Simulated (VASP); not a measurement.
Input of a VASP 6.6.1 run:

The input POSCAR:

```
Ni
1.0
   -1.3779765466      1.3779765466      1.3779765466
    1.3779765466     -1.3779765466      1.3779765466
    1.3779765466      1.3779765466     -1.3779765466
Ni
1
Direct
    0.0000000000      0.0000000000      0.0000000000
```

INCAR.step1

```
SYSTEM = Ni
PREC     = Accurate       ! precision mode
ENCUT    = 520            ! plane-wave cutoff, eV
ISMEAR   = -1             ! smearing method
SIGMA    = 0.1            ! smearing width, eV
LREAL    = .FALSE.        ! projectors in reciprocal space
LASPH    = .TRUE.         ! aspherical terms in the spheres
NELM     = 80             ! most SCF steps
NBANDS   = 11             ! bands
GGA      = PE             ! functional
ALGO     = Normal         ! electronic algorithm
EDIFF    = 1E-4           ! SCF threshold, eV
LWAVE    = .TRUE.         ! write WAVECAR
LCHARG   = .FALSE.        ! write CHGCAR
```

INCAR.step2

```
SYSTEM = Ni
PREC     = Accurate       ! precision mode
ENCUT    = 520            ! plane-wave cutoff, eV
EDIFF    = 1E-7           ! SCF threshold, eV
ISMEAR   = -1             ! smearing method
SIGMA    = 0.1            ! smearing width, eV
LREAL    = .FALSE.        ! projectors in reciprocal space
LASPH    = .TRUE.         ! aspherical terms in the spheres
NELM     = 80             ! most SCF steps
ALGO     = Normal         ! electronic algorithm
ISIF     = 2              ! what is computed and relaxed
LWAVE    = .FALSE.        ! write WAVECAR
LCHARG   = .FALSE.        ! write CHGCAR
METAGGA  = R2SCAN         ! meta-GGA
LMIXTAU  = .TRUE.       
NBANDS   = 11             ! bands
ISTART   = 1
```

Contents of KPOINTS:

```
Automatic mesh
0
G
  16 16 16
  0 0 0
```

Potentials or basis: VASP PAW PBE potentials, release 64 (Ni).

Launch:

```console
$ cat potpaw_PBE.64/Ni/POTCAR > POTCAR
$ cp INCAR.step1 INCAR
$ mpirun -np 1 vasp_std > vasp.out
$ cp INCAR.step2 INCAR
$ mpirun -np 1 vasp_std > vasp.out
```

**Question.** Estimate the band gap on the k mesh.

**Answer.** Zero (band 5 reaches 9.95 eV, above the bottom of band 6 at 8.76 eV).

**Question.** Predict the pressure.

**Answer.** 0.6 GPa.

Caveat: the PAW data sets were made with another functional, which shifts forces and pressure a little; the run has no spin polarisation. Spin polarisation is off, so any magnetic state and its effect on volume and gap are missing.

The r2SCAN single point behind this took 2 min of wall time on one MPI rank of AMD EPYC 7R43 (Zen 3). The host was shared with other jobs, which can slow a run.
